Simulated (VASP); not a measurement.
# PbSe (Fm-3m) in VASP: single point with HSE06

Aim: the single point of PbSe with HSE06.

All numbers are computed with VASP 6.6.1; they aren't measurements. Logs are shortened: lines on timing, memory, paths and dates and some standing lists are left out, and cuts for length are marked.

**1. The cell of the first run**

Symmetry: Fm-3m, No. 225, cubic system. Conventional cell: a = 6.218 Å, b = 6.218 Å, c = 6.218 Å, α = 90.00°, β = 90.00°, γ = 90.00°. Within 4.1 Å of Pb (site symmetry m-3m) lie 6 Se at 3.11 Å. Se (site symmetry m-3m) has 6 Pb at 3.11 Å within 4.1 Å.

**2. Single point, HSE06**

POSCAR reads:

```
PbSe
1.0
    0.0000000000      3.1091813302      3.1091813302
    3.1091813302      0.0000000000      3.1091813302
    3.1091813302      3.1091813302      0.0000000000
Pb Se
1 1
Direct
    0.0000000000      0.0000000000      0.0000000000
    0.5000000000      0.5000000000      0.5000000000
```

INCAR.step1 reads:

```
SYSTEM = PbSe
  PREC = Accurate
  ENCUT = 400
  EDIFF = 1E-5
  ISMEAR = 0
  SIGMA = 0.01
  LREAL = .FALSE.
  LASPH = .TRUE.
  NELM = 120
  ALGO = Normal
  ISIF = 2
  LWAVE = .TRUE.
  LCHARG = .FALSE.
  GGA = PE
  NBANDS = 17
  GGA_COMPAT = .FALSE.
```

INCAR.step2 reads:

```
SYSTEM = PbSe
  PREC = Accurate
  ENCUT = 400
  EDIFF = 1E-6
  ISMEAR = 0
  SIGMA = 0.01
  LREAL = .FALSE.
  LASPH = .TRUE.
  NELM = 120
  ALGO = Normal
  ISIF = 2
  LWAVE = .FALSE.
  LCHARG = .FALSE.
  GGA = PE
  LHFCALC = .TRUE.
  HFSCREEN = 0.2079
  PRECFOCK = Normal
  ISTART = 1
  NBANDS = 17
  GGA_COMPAT = .FALSE.
```

KPOINTS reads:

```
Automatic mesh
0
G
  6 6 6
  0 0 0
```

Potentials or basis: VASP PAW PBE potentials, release 64 (Pb_d, Se).

Command:

```console
cat potpaw_PBE.64/Pb_d/POTCAR potpaw_PBE.64/Se/POTCAR > POTCAR
cp INCAR.step1 INCAR
mpirun -np 1 vasp_std > vasp.out
cp INCAR.step2 INCAR
mpirun -np 1 vasp_std > vasp.out
```

OUTCAR:

```text
SYSTEM = PbSe
   PREC = Accurate
   ENCUT = 400
   EDIFF = 1E-6
   ISMEAR = 0
   LREAL = .FALSE.
   LASPH = .TRUE.
   NELM = 120
   ISIF = 2
   GGA = PE
   LHFCALC = .TRUE.
   HFSCREEN = 0.2079
   PRECFOCK = Normal
   ISTART = 1

 ion  position               nearest neighbor table
   1  0.000  0.000  0.000-   2 3.11   2 3.11   2 3.11   2 3.11   2 3.11   2 3.11
   2  0.500  0.500  0.500-   1 3.11   1 3.11   1 3.11   1 3.11   1 3.11   1 3.11

  LATTYP: Found a face centered cubic cell.
 ALAT       =     6.2183626604

  Lattice vectors:

 A1 = (   0.0000000000,   3.1091813302,   3.1091813302)
 A2 = (   3.1091813302,   0.0000000000,   3.1091813302)
 A3 = (   3.1091813302,   3.1091813302,   0.0000000000)

Analysis of symmetry for initial positions (statically):
=====================================================================
 Subroutine PRICEL returns:
 Original cell was already a primitive cell.

 Routine SETGRP: Setting up the symmetry group for a
 face centered cubic supercell.

 Subroutine GETGRP returns: Found 48 space group operations
 (whereof 48 operations were pure point group operations)
 out of a pool of 48 trial point group operations.

The static configuration has the point symmetry O_h .

Analysis of symmetry for dynamics (positions and initial velocities):
=====================================================================
 Subroutine PRICEL returns:
 Original cell was already a primitive cell.

 Routine SETGRP: Setting up the symmetry group for a
 face centered cubic supercell.

 Subroutine GETGRP returns: Found 48 space group operations
 (whereof 48 operations were pure point group operations)
 out of a pool of 48 trial point group operations.

The dynamic configuration has the point symmetry O_h .

 Subroutine INISYM returns: Found 48 space group operations
 (whereof 48 operations are pure point group operations),
 and found     1 'primitive' translations

----------------------------------------------------------------------------------------

                                     Primitive cell

  volume of cell :      60.1130

  direct lattice vectors                    reciprocal lattice vectors
     0.000000000  3.109181330  3.109181330    -0.160814037  0.160814037  0.160814037
     3.109181330  0.000000000  3.109181330     0.160814037 -0.160814037  0.160814037
     3.109181330  3.109181330  0.000000000     0.160814037  0.160814037 -0.160814037

  length of vectors
     4.397046405  4.397046405  4.397046405     0.278538082  0.278538082  0.278538082

  position of ions in fractional coordinates (direct lattice)
     0.000000000  0.000000000  0.000000000
     0.500000000  0.500000000  0.500000000

  ion indices of the primitive-cell ions
   primitive index   ion index
                 1           1
                 2           2

----------------------------------------------------------------------------------------

 KPOINTS: Automatic mesh

Automatic generation of k-mesh.
 Grid dimensions read from file:
 generate k-points for:    6    6    6

 Generating k-lattice:

  Cartesian coordinates                     Fractional coordinates (reciprocal lattice)
    -0.026802339  0.026802339  0.026802339     0.166666667  0.000000000  0.000000000
     0.026802339 -0.026802339  0.026802339     0.000000000  0.166666667  0.000000000
     0.026802339  0.026802339 -0.026802339     0.000000000  0.000000000  0.166666667

  Length of vectors
     0.046423014  0.046423014  0.046423014

  Shift w.r.t. Gamma in fractional coordinates (k-lattice)
     0.000000000  0.000000000  0.000000000

 Subroutine IBZKPT returns following result:
 ===========================================

 Found     16 irreducible k-points:

 Following reciprocal coordinates:
            Coordinates               Weight
  0.000000  0.000000  0.000000      1.000000
  0.166667  0.000000  0.000000      8.000000
  0.333333  0.000000  0.000000      8.000000
  0.500000  0.000000  0.000000      4.000000
  0.166667  0.166667  0.000000      6.000000
  0.333333  0.166667  0.000000     24.000000
[... 8 lines left out ...]
 -0.333333  0.333333  0.166667     24.000000
 -0.333333  0.500000  0.166667     12.000000
   k-points           NKPTS =     16   k-points in BZ     NKDIM =    216   number of bands    NBANDS=     17
   number of dos      NEDOS =    301   number of ions     NIONS =      2
   total plane-waves  NPLWV =  27000
   dimension x,y,z NGX =    30 NGY =   30 NGZ =   30
   dimension x,y,z NGXF=    60 NGYF=   60 NGZF=   60
   ions per type =               1   1
   NGX,Y,Z   is equivalent  to a cutoff of  11.34, 11.34, 11.34 a.u.
   NGXF,Y,Z  is equivalent  to a cutoff of  22.69, 22.69, 22.69 a.u.
 SYSTEM =  PbSe
   PREC   = accura    normal or accurate (medium, high low for compatibility)
   ISTART =      1    job   : 0-new  1-cont  2-samecut
   ICHARG =      0    charge: 1-file 2-atom 10-const
   ISPIN  =      1    spin polarized calculation?
   LNONCOLLINEAR =      F non collinear calculations
   LSORBIT =      F    spin-orbit coupling
   LASPH  =      T    aspherical Exc in radial PAW
   ENCUT  =  400.0 eV  29.40 Ry    5.42 a.u.   7.17  7.17  7.17*2*pi/ulx,y,z
   NELM   =    120;   NELMIN=  2; NELMDL=  0     # of ELM steps
   EDIFF  = 0.1E-05   stopping-criterion for ELM
   LREAL  =      F    real-space projection
   EDIFFG = 0.1E-04   stopping-criterion for IOM
   NSW    =      0    number of steps for IOM
   IBRION =     -1    ionic relax: 0-MD 1-quasi-New 2-CG
   NFREE  =      0    steps in history (QN), initial steepest desc. (CG)
   ISIF   =      2    stress and relaxation
   ISYM   =      3    0-nonsym 1-usesym 2-fastsym
   POTIM  = 0.5000    time-step for ionic-motion
   TEBEG  =    0.0;   TEEND  =   0.0 temperature during run
   PSTRESS=    0.0 pullay stress
   NELECT =      20.0000    total number of electrons
   NUPDOWN=      -1.0000    fix difference up-down
   EMIN   =  10.00;   EMAX   =-10.00  energy-range for DOS
   EFERMI =   0.00;   METHOD = LEGACY
   ISMEAR =     0;   SIGMA  =   0.01  broadening in eV -4-tet -1-fermi 0-gaus
   EFERMI_NEDOS =   21; number of points for ismear=-14 and -15
   IALGO  =     38    algorithm
   IMIX   =      1    mixing-type and parameters
     AMIX     =   0.40;   BMIX     =  1.00
     AMIX_MAG =   1.60;   BMIX_MAG =  1.00
  volume/ion in A,a.u.               =      30.06       202.83
  Fermi-wavevector in a.u.,A,eV,Ry     =   1.134389  2.143685 17.508508  1.286839
  Thomas-Fermi vector in A             =   2.271093
   LORBIT       =      0    0 simple, 1 ext, 2 COOP (PROOUT), +10 PAW based schemes
   GGA     = PE    functional components
   LHFCALC =     T    Hartree Fock is set to
   PRECFOCK=normal    Normal, Fast or Accurate (Low or Medium for compatibility)
   ENCUT4O =  -1.0   cutoff for four orbital integrals eV
   NKREDX  =     1    reduce k-point grid by
   NKREDY  =     1    reduce k-point grid by
   NKREDZ  =     1    reduce k-point grid by
   AEXX    =    0.2500 exact exchange contribution
   HFSCREEN=    0.2079 screening length (either q_TF or 0.3 A-1)
   HFSCREENC=   0.2079 screening length for correlation (either q_TF or 0.3 A-1)
   ENCUTFOCK=  -1.0 apply spherical cutoff to Coloumb kernel
   IVDW    =     0    specifies the selected vdW correction
   LEPSILON=     F    determine dielectric tensor
   LRPA    =     F    only Hartree local field effects (RPA)
 non-spin polarized calculation
 Gauss-broadening in eV      SIGMA  =   0.01
  energy-cutoff  :      400.00
  volume of cell :       60.11
 maximum number of plane-waves:      1113
 NGX is ok and might be reduce to    30

 number of electron      20.0000008 magnetization

 Free energy of the ion-electron system (eV)
  ---------------------------------------------------
  ext. energy  EPLUGINS =         0.00000000
  ---------------------------------------------------
  free energy    TOTEN  =        -9.73298612 eV

  energy without entropy =       -9.73298612  energy(sigma->0) =       -9.73298612

 E-fermi :   4.2112     XC(G=0):  -7.7594

 val. band max:        4.1638668653   @ k =   0.5000   0.0000   0.0000
 cond. band min:       5.0367849280   @ k =   0.5000   0.0000   0.0000
 fundamental gap:      0.8729180627
 Fermi energy:         4.2111812914

 k-point     1 :       0.0000    0.0000    0.0000
  band No.  band energies     occupation
      1     -14.3543      2.00000
      2     -14.3543      2.00000
      3     -14.3516      2.00000
      4     -14.3516      2.00000
      5     -14.3516      2.00000
      6     -10.4091      2.00000
[... 9 lines left out ...]
     16      11.4616      0.00000
     17      13.0682      0.00000

 k-point     2 :       0.1667    0.0000    0.0000
  band No.  band energies     occupation
      1     -14.3597      2.00000
      2     -14.3597      2.00000
      3     -14.3508      2.00000
      4     -14.3453      2.00000
      5     -14.3453      2.00000
      6     -10.1994      2.00000
[... 9 lines left out ...]
     16      12.0564      0.00000
     17      14.7641      0.00000

 k-point     3 :       0.3333    0.0000    0.0000
  band No.  band energies     occupation
      1     -14.3713      2.00000
      2     -14.3713      2.00000
      3     -14.3496      2.00000
      4     -14.3318      2.00000
      5     -14.3318      2.00000
      6      -9.6860      2.00000
[... 9 lines left out ...]
     16      13.5621      0.00000
     17      16.7117      0.00000

 k-point     4 :       0.5000    0.0000    0.0000
  band No.  band energies     occupation
      1     -14.3770      2.00000
      2     -14.3770      2.00000
      3     -14.3492      2.00000
      4     -14.3251      2.00000
      5     -14.3251      2.00000
      6      -9.3498      2.00000
[... 9 lines left out ...]
     16      15.2690      0.00000
     17      15.2690      0.00000

 k-point     5 :       0.1667    0.1667    0.0000
  band No.  band energies     occupation
      1     -14.3718      2.00000
      2     -14.3553      2.00000
      3     -14.3504      2.00000
      4     -14.3429      2.00000
      5     -14.3429      2.00000
      6     -10.1259      2.00000
[... 9 lines left out ...]
     16      13.1032      0.00000
     17      13.7622      0.00000

 k-point     6 :       0.3333    0.1667    0.0000
  band No.  band energies     occupation
      1     -14.3900      2.00000
      2     -14.3561      2.00000
      3     -14.3543      2.00000
      4     -14.3350      2.00000
      5     -14.3298      2.00000
      6      -9.7041      2.00000
[... 9 lines left out ...]
     16      14.4766      0.00000
     17      15.7862      0.00000
[... 121 lines left out ...]
 k-point    13 :       0.5000    0.5000    0.0000
  band No.  band energies     occupation
      1     -14.4615      2.00000
      2     -14.3663      2.00000
      3     -14.3388      2.00000
      4     -14.3151      2.00000
      5     -14.3151      2.00000
      6      -9.0031      2.00000
[... 9 lines left out ...]
     16      16.4387      0.00000
     17      17.7680      0.00000

 k-point    14 :       0.5000    0.3333    0.1667
  band No.  band energies     occupation
      1     -14.4100      2.00000
      2     -14.3579      2.00000
      3     -14.3518      2.00000
      4     -14.3291      2.00000
      5     -14.3250      2.00000
      6      -9.3043      2.00000
[... 9 lines left out ...]
     16      15.2815      0.00000
     17      15.5620      0.00000

 k-point    15 :      -0.3333    0.3333    0.1667
  band No.  band energies     occupation
      1     -14.4170      2.00000
      2     -14.3616      2.00000
      3     -14.3415      2.00000
      4     -14.3383      2.00000
      5     -14.3197      2.00000
      6      -9.0716      2.00000
[... 9 lines left out ...]
     16      16.4603      0.00000
     17      16.4761      0.00000

 k-point    16 :      -0.3333    0.5000    0.1667
  band No.  band energies     occupation
      1     -14.4399      2.00000
      2     -14.3540      2.00000
      3     -14.3511      2.00000
      4     -14.3284      2.00000
      5     -14.3150      2.00000
      6      -8.9802      2.00000
[... 9 lines left out ...]
     16      16.6105      0.00000
     17      17.7976      0.00000

------------------------ aborting loop because EDIFF is reached ----------------------------------------

  FORCE on cell =-STRESS in cart. coord.  units (eV):
  Direction    XX          YY          ZZ          XY          YZ          ZX
  --------------------------------------------------------------------------------------
  -------------------------------------------------------------------------------------
  Total       -0.4614553     -0.4614553     -0.4614553     -0.0000000     -0.0000000      0.0000000
  in kB      -12.2990638    -12.2990638    -12.2990638     -0.0000000     -0.0000000      0.0000000
  external PRESSURE =     -12.2990638 kB  Pullay stress =       0.0000000 kB

 VOLUME and BASIS-vectors are now :
 -----------------------------------------------------------------------------
  energy-cutoff  :      400.00
  volume of cell :       60.11
      direct lattice vectors                 reciprocal lattice vectors
     0.000000000  3.109181330  3.109181330    -0.160814037  0.160814037  0.160814037
     3.109181330  0.000000000  3.109181330     0.160814037 -0.160814037  0.160814037
     3.109181330  3.109181330  0.000000000     0.160814037  0.160814037 -0.160814037

 POSITION                                       TOTAL-FORCE (eV/Angst)
 -----------------------------------------------------------------------------------
      0.00000      0.00000      0.00000         0.000000     -0.000000     -0.000000
      3.10918      3.10918      3.10918        -0.000000      0.000000      0.000000
 -----------------------------------------------------------------------------------
    total drift:                               -0.000009      0.000015      0.000018

  FREE ENERGIE OF THE ION-ELECTRON SYSTEM (eV)
  ---------------------------------------------------
  free  energy   TOTEN  =        -9.7329861207 eV

  energy  without entropy=       -9.7329861207  energy(sigma->0) =       -9.73298612
```

Run time: 1.6 h. Hardware: 1 thread of Intel Xeon 8259CL, shared host; peak memory 0.3 GiB.

What came out:

```
Free energy            : -9.7330 eV
Pressure               : -1.2 GPa
Band gap on the k mesh : 0.87 eV
```

Caveat: the PAW data sets were made with another functional, which shifts forces and pressure a little; spin-orbit coupling is left out, which moves the levels of the heavy elements. A k mesh can miss the band edges.
